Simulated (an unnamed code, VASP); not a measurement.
**SnO2: VASP beside the unnamed code**

```
Sn O
1.0
     4.72013    0.00000    0.00000
     0.00000    4.72063    0.00000
     0.00000    0.00000    3.18882
Sn O
2 4
Direct
  0.50434 0.50501 0.50000
  0.99565 0.00502 0.00000
  0.36234 0.24726 0.00000
  0.83028 0.21554 0.50000
  0.13770 0.74729 0.50000
  0.66976 0.71551 0.00000
```

Change from the starting cell: mode 4 frozen in at +0.269 Å and mode 7 at +0.116 Å (largest displacements).

Alike in both runs: task single point; functional LDA; k mesh 6 × 6 × 8; occupations gaussian, width 0.05 eV; no spin polarisation.

|  | VASP | unnamed code |
| --- | --- | --- |
| version | VASP 6.6.1 | unnamed code |
| potentials or method | VASP PAW LDA potentials, release 64 (Sn_d, O) | scalar-relativistic, plane waves, PAW |
| plane-wave cutoff (eV) | 520 | 520 |
| valence electrons in the cell | 52 | 52 |

The unnamed code gave:

* gap on the k mesh at the Fermi level (eV): 1.44
* least direct gap on the mesh (eV): 1.56
* pressure (GPa): -3.4
* traceless stress, the component that is largest in VASP (GPa): -1.83
* rms of the force components (eV/Å): 0.437

Task: Which values does VASP return?

Result: gap on the k mesh at the Fermi level (eV): 1.46; least direct gap on the mesh (eV): 1.57; pressure (GPa): -2.1; traceless stress, the component that is largest in VASP (GPa): -1.96; rms of the force components (eV/Å): 0.434.

The unnamed code warns that its potentials were made for another functional, while VASP's fit it. LDA's correlation is that of Perdew and Zunger in VASP and of Perdew and Wang (1992) in the unnamed code. Atom by atom the forces differ by 0.017 eV/Å (rms over components).

Run times:

|  | VASP | unnamed code |
| --- | --- | --- |
| wall time | not given | 12 s |
| run on | 1 core | 2 threads |
| processor | Intel Xeon 8259CL | Intel Xeon Platinum 8375C (Ice Lake) |
| launch command | `mpirun -np 1 vasp_std > vasp.out` | `dft run input.yaml --threads 2 --pin off --max-ram 4096MiB --backend cpu --events-out ev --progress --plain --runs-dir out` |

Each time is that of a single run on a shared host, so it is rough. A run may also have computed things that aren't shown. The unnamed code was a development build.
